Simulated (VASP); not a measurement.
# CoO (R-3m) in VASP: single point with PBE+U

Aim: the single point of CoO with PBE+U.

Everything below comes from runs of VASP 6.6.1. Logs are shortened: lines on timing, memory, paths and dates and some standing lists are left out, and cuts for length are marked.

## 1. The cell of the first run

The structure is trigonal, space group R-3m (No. 166). Conventional cell: a = 3.011 Å, b = 3.011 Å, c = 7.320 Å, α = 90.00°, β = 90.00°, γ = 120.00°. Co (site symmetry -3m) has 6 O at 2.12 Å within 2.8 Å. Within 2.8 Å of O (site symmetry -3m) lie 6 Co at 2.12 Å.

## 2. Single point, PBE+U, collinear spin, ferromagnetic start

INCAR

```
SYSTEM = CoO
PREC = Accurate
ENCUT = 600
EDIFF = 1E-6
ISMEAR = 0
SIGMA = 0.05
LREAL = .False.
LASPH = .True.
NELM = 200
ALGO = Normal
ISIF = 2
LWAVE = .False.
LCHARG = .True.
ISPIN = 2
MAGMOM = 3 1
LORBIT = 11
LMAXMIX = 4
LDAU = .True.
LDAUTYPE = 2
LDAUL = 2 -1
LDAUU = 3 0
LDAUJ = 0 0
LDAUPRINT = 1
GGA = PE
LELF = .True.
LVHAR = .True.
NBANDS = 18
GGA_COMPAT = .False.
```

KPOINTS

```
Automatic mesh
0
Gamma
  18 18 18
  0 0 0
```

POSCAR

```
CoO
1.0
    1.5054695445      0.8691832468      2.4399269062
   -1.5054695445      0.8691832468      2.4399269062
    0.0000000000     -1.7383664936      2.4399269062
Co O
1 1
Direct
    0.0000000000      0.0000000000      0.0000000000
    0.5000000000      0.5000000000      0.5000000000
```

Potentials or basis: VASP PAW PBE potentials, release 64 (Co, O).

Run with:

```sh
cat potpaw_PBE.64/Co/POTCAR potpaw_PBE.64/O/POTCAR > POTCAR
mpirun -np 1 vasp_std > vasp.out
```

OUTCAR:

```text
SYSTEM = CoO
   PREC = Accurate
   ENCUT = 600
   EDIFF = 1E-6
   ISMEAR = 0
   LREAL = .False.
   LASPH = .True.
   NELM = 200
   ISIF = 2
   ISPIN = 2
   LORBIT = 11
   GGA = PE

 ion  position               nearest neighbor table
   1  0.000  0.000  0.000-   2 2.12   2 2.12   2 2.12   2 2.12   2 2.12   2 2.12
   2  0.500  0.500  0.500-   1 2.12   1 2.12   1 2.12   1 2.12   1 2.12   1 2.12

  LATTYP: Found a trigonal (rhomboedric) cell.
 ALAT       =     2.9958573687
 COS(alpha) =     0.4949531368

  Lattice vectors:

 A1 = (   1.5054695445,   0.8691832468,   2.4399269062)
 A2 = (  -1.5054695445,   0.8691832468,   2.4399269062)
 A3 = (   0.0000000000,  -1.7383664936,   2.4399269062)

Analysis of symmetry for initial positions (statically):
=====================================================================
 Subroutine PRICEL returns:
 Original cell was already a primitive cell.

 Routine SETGRP: Setting up the symmetry group for a
 trigonal (rhombohedral) supercell.

 Subroutine GETGRP returns: Found 12 space group operations
 (whereof 12 operations were pure point group operations)
 out of a pool of 12 trial point group operations.

The static configuration has the point symmetry D_3d.

Analysis of symmetry for dynamics (positions and initial velocities):
=====================================================================
 Subroutine PRICEL returns:
 Original cell was already a primitive cell.

 Routine SETGRP: Setting up the symmetry group for a
 trigonal (rhombohedral) supercell.

 Subroutine GETGRP returns: Found 12 space group operations
 (whereof 12 operations were pure point group operations)
 out of a pool of 12 trial point group operations.

The dynamic configuration has the point symmetry D_3d.

Analysis of structural, dynamic, and magnetic symmetry:
=====================================================================
 Subroutine PRICEL returns:
 Original cell was already a primitive cell.

 Routine SETGRP: Setting up the symmetry group for a
 trigonal (rhombohedral) supercell.

 Subroutine GETGRP returns: Found 12 space group operations
 (whereof 12 operations were pure point group operations)
 out of a pool of 12 trial point group operations.

The overall configuration has the point symmetry D_3d.

 Subroutine INISYM returns: Found 12 space group operations
 (whereof 12 operations are pure point group operations),
 and found     1 'primitive' translations

----------------------------------------------------------------------------------------

                                     Primitive cell

  volume of cell :      19.1563

  direct lattice vectors                    reciprocal lattice vectors
     1.505469544  0.869183247  2.439926906     0.332122295  0.191750896  0.136616114
    -1.505469544  0.869183247  2.439926906    -0.332122295  0.191750896  0.136616114
     0.000000000 -1.738366494  2.439926906     0.000000000 -0.383501793  0.136616114

  length of vectors
     2.995857369  2.995857369  2.995857369     0.407108816  0.407108816  0.407108816

  position of ions in fractional coordinates (direct lattice)
     0.000000000  0.000000000  0.000000000
     0.500000000  0.500000000  0.500000000

  ion indices of the primitive-cell ions
   primitive index   ion index
                 1           1
                 2           2

----------------------------------------------------------------------------------------

 KPOINTS: Automatic mesh

Automatic generation of k-mesh.
 Grid dimensions read from file:
 generate k-points for:   18   18   18

 Generating k-lattice:

  Cartesian coordinates                     Fractional coordinates (reciprocal lattice)
     0.018451239  0.010652828  0.007589784     0.055555556  0.000000000  0.000000000
    -0.018451239  0.010652828  0.007589784     0.000000000  0.055555556  0.000000000
     0.000000000 -0.021305655  0.007589784     0.000000000  0.000000000  0.055555556

  Length of vectors
     0.022617156  0.022617156  0.022617156

  Shift w.r.t. Gamma in fractional coordinates (k-lattice)
     0.000000000  0.000000000  0.000000000

 Subroutine IBZKPT returns following result:
 ===========================================

 Found    580 irreducible k-points:

 Following reciprocal coordinates:
            Coordinates               Weight
  0.000000  0.000000  0.000000      1.000000
  0.055556  0.000000 -0.000000      6.000000
  0.111111  0.000000 -0.000000      6.000000
  0.166667  0.000000 -0.000000      6.000000
  0.222222  0.000000  0.000000      6.000000
  0.277778  0.000000  0.000000      6.000000
[... 16 lines left out ...]
 -0.277778  0.055556 -0.000000     12.000000
 -0.222222  0.055556 -0.000000     12.000000
 [... further k-points ...]
   k-points           NKPTS =    580   k-points in BZ     NKDIM =    580   number of bands    NBANDS=     18
   number of dos      NEDOS =    301   number of ions     NIONS =      2
   total plane-waves  NPLWV =  13824
   dimension x,y,z NGX =    24 NGY =   24 NGZ =   24
   dimension x,y,z NGXF=    48 NGYF=   48 NGZF=   48
   ions per type =               1   1
   NGX,Y,Z   is equivalent  to a cutoff of  13.32, 13.32, 13.32 a.u.
   NGXF,Y,Z  is equivalent  to a cutoff of  26.64, 26.64, 26.64 a.u.
 SYSTEM =  CoO
   PREC   = accura    normal or accurate (medium, high low for compatibility)
   ISTART =      0    job   : 0-new  1-cont  2-samecut
   ICHARG =      2    charge: 1-file 2-atom 10-const
   ISPIN  =      2    spin polarized calculation?
   LNONCOLLINEAR =      F non collinear calculations
   LSORBIT =      F    spin-orbit coupling
   LASPH  =      T    aspherical Exc in radial PAW
   ENCUT  =  600.0 eV  44.10 Ry    6.64 a.u.   5.98  5.98  5.98*2*pi/ulx,y,z
   NELM   =    200;   NELMIN=  2; NELMDL= -5     # of ELM steps
   EDIFF  = 0.1E-05   stopping-criterion for ELM
   LREAL  =      F    real-space projection
   EDIFFG = 0.1E-04   stopping-criterion for IOM
   NSW    =      0    number of steps for IOM
   IBRION =     -1    ionic relax: 0-MD 1-quasi-New 2-CG
   NFREE  =      0    steps in history (QN), initial steepest desc. (CG)
   ISIF   =      2    stress and relaxation
   ISYM   =      2    0-nonsym 1-usesym 2-fastsym
   POTIM  = 0.5000    time-step for ionic-motion
   TEBEG  =    0.0;   TEEND  =   0.0 temperature during run
   PSTRESS=    0.0 pullay stress
   NELECT =      15.0000    total number of electrons
   NUPDOWN=      -1.0000    fix difference up-down
   EMIN   =  10.00;   EMAX   =-10.00  energy-range for DOS
   EFERMI =   0.00;   METHOD = LEGACY
   ISMEAR =     0;   SIGMA  =   0.05  broadening in eV -4-tet -1-fermi 0-gaus
   EFERMI_NEDOS =   21; number of points for ismear=-14 and -15
   IALGO  =     38    algorithm
   IMIX   =      4    mixing-type and parameters
     AMIX     =   0.40;   BMIX     =  1.00
     AMIX_MAG =   1.60;   BMIX_MAG =  1.00
  volume/ion in A,a.u.               =       9.58        64.64
  Fermi-wavevector in a.u.,A,eV,Ry     =   1.508927  2.851458 30.978555  2.276860
  Thomas-Fermi vector in A             =   2.619316
   LORBIT       =     11    0 simple, 1 ext, 2 COOP (PROOUT), +10 PAW based schemes
 LDA+U is selected, type is set to LDAUTYPE =  2
   angular momentum for each species LDAUL =     2   -1
   U (eV)           for each species LDAUU =   3.0  0.0
   J (eV)           for each species LDAUJ =   0.0  0.0
   GGA     = PE    functional components
   LHFCALC =     F    Hartree Fock is set to
   AEXX    =    0.0000 exact exchange contribution
   IVDW    =     0    specifies the selected vdW correction
   LEPSILON=     F    determine dielectric tensor
   LRPA    =     F    only Hartree local field effects (RPA)
 spin polarized calculation
 Gauss-broadening in eV      SIGMA  =   0.05
  energy-cutoff  :      600.00
  volume of cell :       19.16
 maximum number of plane-waves:       650
   NGX = 11   NGY = 11   NGZ = 11

atom =   1  type =  1  l = 2

 onsite density matrix

spin component  1

  0.9827 -0.0000  0.0000 -0.0205  0.0000
 -0.0000  0.9969 -0.0000 -0.0000 -0.0205
  0.0000 -0.0000  0.9656  0.0000  0.0000
 -0.0205 -0.0000  0.0000  0.9969 -0.0000
  0.0000 -0.0205  0.0000 -0.0000  0.9827

spin component  2

  0.4651 -0.0000  0.0000  0.1230  0.0000
 -0.0000  0.1793  0.0000 -0.0000  0.1230
  0.0000  0.0000  0.9559  0.0000  0.0000
  0.1230 -0.0000  0.0000  0.1793  0.0000
  0.0000  0.1230  0.0000  0.0000  0.4651

 occupancies and eigenvectors

  o =  0.1337  v =  0.0000  0.0000  0.0000  0.0000  0.0000 -0.3479  0.0000  0.0000  0.9375 -0.0000      0.0000  0.0000  0.0000  0.0000  0.0000  0.0000  0.0000  0.0000  0.0000  0.0000
  o =  0.1337  v =  0.0000  0.0000  0.0000  0.0000  0.0000 -0.0000 -0.9375 -0.0000  0.0000  0.3479      0.0000  0.0000  0.0000  0.0000  0.0000  0.0000  0.0000  0.0000  0.0000  0.0000
  o =  0.5108  v =  0.0000  0.0000  0.0000  0.0000  0.0000 -0.9375 -0.0000  0.0000 -0.3479 -0.0000      0.0000  0.0000  0.0000  0.0000  0.0000  0.0000  0.0000  0.0000  0.0000  0.0000
  o =  0.5108  v =  0.0000  0.0000  0.0000  0.0000  0.0000 -0.0000  0.3479 -0.0000 -0.0000  0.9375      0.0000  0.0000  0.0000  0.0000  0.0000  0.0000  0.0000  0.0000  0.0000  0.0000
  o =  0.9559  v =  0.0000  0.0000  0.0000  0.0000  0.0000  0.0000  0.0000  1.0000  0.0000  0.0000      0.0000  0.0000  0.0000  0.0000  0.0000  0.0000  0.0000  0.0000  0.0000  0.0000
  o =  0.9656  v =  0.0000  0.0000 -1.0000 -0.0000  0.0000  0.0000  0.0000  0.0000  0.0000  0.0000      0.0000  0.0000  0.0000  0.0000  0.0000  0.0000  0.0000  0.0000  0.0000  0.0000
  o =  0.9681  v = -0.8147  0.0000  0.0000 -0.5799  0.0000  0.0000  0.0000  0.0000  0.0000  0.0000      0.0000  0.0000  0.0000  0.0000  0.0000  0.0000  0.0000  0.0000  0.0000  0.0000
  o =  0.9681  v =  0.0000  0.5799  0.0000 -0.0000  0.8147  0.0000  0.0000  0.0000  0.0000  0.0000      0.0000  0.0000  0.0000  0.0000  0.0000  0.0000  0.0000  0.0000  0.0000  0.0000
  o =  1.0116  v =  0.5799  0.0000  0.0000 -0.8147  0.0000  0.0000  0.0000  0.0000  0.0000  0.0000      0.0000  0.0000  0.0000  0.0000  0.0000  0.0000  0.0000  0.0000  0.0000  0.0000
  o =  1.0116  v =  0.0000  0.8147 -0.0000 -0.0000 -0.5799  0.0000  0.0000  0.0000  0.0000  0.0000      0.0000  0.0000  0.0000  0.0000  0.0000  0.0000  0.0000  0.0000  0.0000  0.0000

 number of electron      15.0000005 magnetization       2.9999787

 Free energy of the ion-electron system (eV)
  ---------------------------------------------------
  ext. energy  EPLUGINS =         0.00000000
  ---------------------------------------------------
  free energy    TOTEN  =       -11.62348460 eV

  energy without entropy =      -11.62156265  energy(sigma->0) =      -11.62252363

 E-fermi :   7.8383     XC(G=0): -12.4314

 val. band max:        7.8382289009   @ k =  -0.1667  -0.2222   0.0556
 cond. band min:       7.8406640824   @ k =  -0.2778   0.2778   0.1667
 fundamental gap:      0.0024351814
 Fermi energy:         7.8383474595

 spin component 1

 k-point     1 :       0.0000    0.0000    0.0000
  band No.  band energies     occupation
      1     -12.0749      1.00000
      2       3.0919      1.00000
      3       3.0919      1.00000
      4       3.2633      1.00000
      5       3.2633      1.00000
      6       3.9716      1.00000
[... 10 lines left out ...]
     17      29.8060      0.00000
     18      31.7127      0.00000
[... 466 lines left out ...]
      2       1.4522      1.00000
      3       1.7946      1.00000
      4       2.1123      1.00000
      5       3.5852      1.00000
      6       4.0326      1.00000
[... 10 lines left out ...]
     17      34.5804      0.00000
     18      36.3458      0.00000

 [... further k-points ...]

 spin component 2

 k-point     1 :       0.0000    0.0000    0.0000
  band No.  band energies     occupation
      1     -11.6279      1.00000
      2       5.4258      1.00000
      3       5.5486      1.00000
      4       5.5486      1.00000
      5       5.5961      1.00000
      6       6.9313      1.00000
[... 10 lines left out ...]
     17      30.7661      0.00000
     18      34.6948      0.00000
[... 466 lines left out ...]
      2       2.5714      1.00000
      3       4.3144      1.00000
      4       4.5226      1.00000
      5       6.0118      1.00000
      6       7.4205      1.00000
[... 10 lines left out ...]
     17      35.5860      0.00000
     18      38.1917      0.00000

 [... further k-points ...]

------------------------ aborting loop because EDIFF is reached ----------------------------------------

  FORCE on cell =-STRESS in cart. coord.  units (eV):
  Direction    XX          YY          ZZ          XY          YZ          ZX
  --------------------------------------------------------------------------------------
  -------------------------------------------------------------------------------------
  Total        0.2425948      0.2425948      0.0739701      0.0000000      0.0000000      0.0000000
  in kB       20.2899398     20.2899398      6.1866508      0.0000000      0.0000000      0.0000000
  external PRESSURE =      15.5888435 kB  Pullay stress =       0.0000000 kB

 VOLUME and BASIS-vectors are now :
 -----------------------------------------------------------------------------
  energy-cutoff  :      600.00
  volume of cell :       19.16
      direct lattice vectors                 reciprocal lattice vectors
     1.505469544  0.869183247  2.439926906     0.332122295  0.191750896  0.136616114
    -1.505469544  0.869183247  2.439926906    -0.332122295  0.191750896  0.136616114
     0.000000000 -1.738366494  2.439926906     0.000000000 -0.383501793  0.136616114

 POSITION                                       TOTAL-FORCE (eV/Angst)
 -----------------------------------------------------------------------------------
      0.00000      0.00000      0.00000         0.000000     -0.000000      0.000000
      0.00000      0.00000      3.65989        -0.000000      0.000000     -0.000000
 -----------------------------------------------------------------------------------
    total drift:                               -0.000000      0.000000     -0.000000

  FREE ENERGIE OF THE ION-ELECTRON SYSTEM (eV)
  ---------------------------------------------------
  free  energy   TOTEN  =       -11.6234845967 eV

  energy  without entropy=      -11.6215626549  energy(sigma->0) =      -11.62252363

 total charge

# of ion       s       p       d       tot
------------------------------------------
    1        0.300   0.369   7.145   7.814
    2        1.550   3.454   0.000   5.003
--------------------------------------------------
tot          1.850   3.822   7.145  12.817

 magnetization (x)

# of ion       s       p       d       tot
------------------------------------------
    1        0.021   0.017   2.679   2.717
    2        0.024   0.236   0.000   0.260
--------------------------------------------------
tot          0.045   0.253   2.679   2.977
```

Run time: 10 min. Hardware: 1 thread of Oxide Virtual Turin-like, shared host; peak memory 0.42 GiB.

What came out:

| Quantity | Value |
| --- | --- |
| Free energy | -11.6235 eV |
| Pressure | 1.6 GPa |
| Band gap on the k mesh | zero (filled and empty bands overlap) |
| Net moment | 3.00 μB per cell |
| Site moments | Co +2.72; O +0.26 μB |
| Valence electrons inside the program's atomic spheres | Co 7.81; O 5.00 |

Eigenvalues of the final occupation matrices:
```
    site  spin  trace               eigenvalues
site 1 d     1   4.92  0.97 0.97 0.97 1.01 1.01
site 1 d     2   2.24  0.13 0.13 0.51 0.51 0.96
```

Caveat: a cell with one magnetic atom can't hold antiferromagnetic order, which such compounds often take. The state reached can hang on the start; a lower one may exist.
